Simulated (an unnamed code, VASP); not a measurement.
## Ta5Si: VASP beside the unnamed code

Contents of INCAR:

```
SYSTEM = Ta5Si
ALGO     = Normal         ! electronic algorithm
EDIFF    = 1E-7           ! SCF threshold, eV
EDIFFG   = -0.04          ! ionic threshold
ENCUT    = 600            ! plane-wave cutoff, eV
GGA      = PE             ! functional
IBRION   = 2              ! ionic algorithm
ISIF     = 3              ! what is computed and relaxed
ISMEAR   = 0              ! smearing method
LASPH    = .True.         ! aspherical terms in the spheres
LCHARG   = .False.        ! write CHGCAR
LREAL    = .False.        ! projectors in reciprocal space
LWAVE    = .False.        ! write WAVECAR
NELM     = 60             ! most SCF steps
NSW      = 90             ! ionic steps
PREC     = Accurate       ! precision mode
SIGMA    = 0.1            ! smearing width, eV
```

Contents of KPOINTS:

```
k-points
0
Gamma
  4 4 4
  0 0 0
```

POSCAR

```
Ta5Si
1.0
    0.0000000000      3.6505364000      3.6505364000
    3.6505364000      0.0000000000      3.6505364000
    3.6505364000      3.6505364000      0.0000000000
Ta Si
5 1
Direct
    0.7500000000      0.7500000000      0.7500000000
    0.3758891600      0.3758891600      0.8723325100
    0.3758891600      0.8723325100      0.3758891600
    0.3758891600      0.3758891600      0.3758891600
    0.8723325100      0.3758891600      0.3758891600
    0.0000000000      0.0000000000      0.0000000000
```

Input for the unnamed code:

```yaml
crystal:
  lattice:
    - [0.0, 3.6505364, 3.6505364]
    - [3.6505364, 0.0, 3.6505364]
    - [3.6505364, 3.6505364, 0.0]
  atoms:
    - { symbol: Ta, position: [0.75, 0.75, 0.75] }
    - { symbol: Ta, position: [0.37588916, 0.37588916, 0.87233251] }
    - { symbol: Ta, position: [0.37588916, 0.87233251, 0.37588916] }
    - { symbol: Ta, position: [0.37588916, 0.37588916, 0.37588916] }
    - { symbol: Ta, position: [0.87233251, 0.37588916, 0.37588916] }
    - { symbol: Si, position: [0.0, 0.0, 0.0] }
basis:
  ecutwfc: 420
kpoints:
  mp_grid: { grid: [4, 4, 4] }
hamiltonian:
  xc: pbe
scf:
  occupations: { method: gaussian, width: 0.1 }
  lower_state_search: "off"
output:
  forces: true
  stress: true
  eigenvalues: true
relax:
  adjacent_minimum: "off"
  f_tol: 0.04
  max_steps: 70
  cell: { stress_tol: 0.4 }
```

Change from the starting cell: species swapped into the ZrCu5 type (F-43m, No. 216).

Alike in both runs: task relaxation of cell and atoms; functional PBE; k mesh 4 × 4 × 4; occupations gaussian, width 0.1 eV; no spin polarisation.

```csv
,VASP,unnamed code
version,VASP 6.6.1,unnamed code
potentials or method,"VASP PAW PBE potentials, release 64 (Ta_pv, Si), cutoff 600 eV","scalar-relativistic, plane waves, PAW"
valence electrons in the cell,59,69
```

VASP gave:

| Property | Result |
| --- | --- |
| gap on the k mesh at the Fermi level, each at its own relaxed structure (eV) | none |
| relaxed volume (Å³/atom) | 18.74 |
| relaxed cell length with the largest relative difference (Å) | 5.418 |

Problem. Which values does the unnamed code return?

Solution. gap on the k mesh at the Fermi level, each at its own relaxed structure (eV): none; relaxed volume (Å³/atom): 18.72; relaxed cell length with the largest relative difference (Å): 5.416.

A gap of «none» marks a metal or a gap that the smearing closes. VASP's potentials hold 59 valence electrons a cell and the unnamed code's 69, so a difference there can come from the potentials and not from the codes.

The k mesh is coarse, so the values compare programs but aren't converged. Spin-orbit coupling is off throughout. Noted on VASP's run: the volume moved by over 15 %.

Time and hardware:

- unnamed code: 17 s of wall time on 1 thread of an Arm Neoverse V1, started by `dft run input.yaml --threads 1 --pin off --max-ram 2560MiB --backend cpu --events-out ev --progress --plain --runs-dir out`.

Each time is that of a single run on a shared host, so it is rough. The unnamed code's time covers its whole relaxation, of 5 steps. The unnamed code was a development build. These times show the scale of the cost.
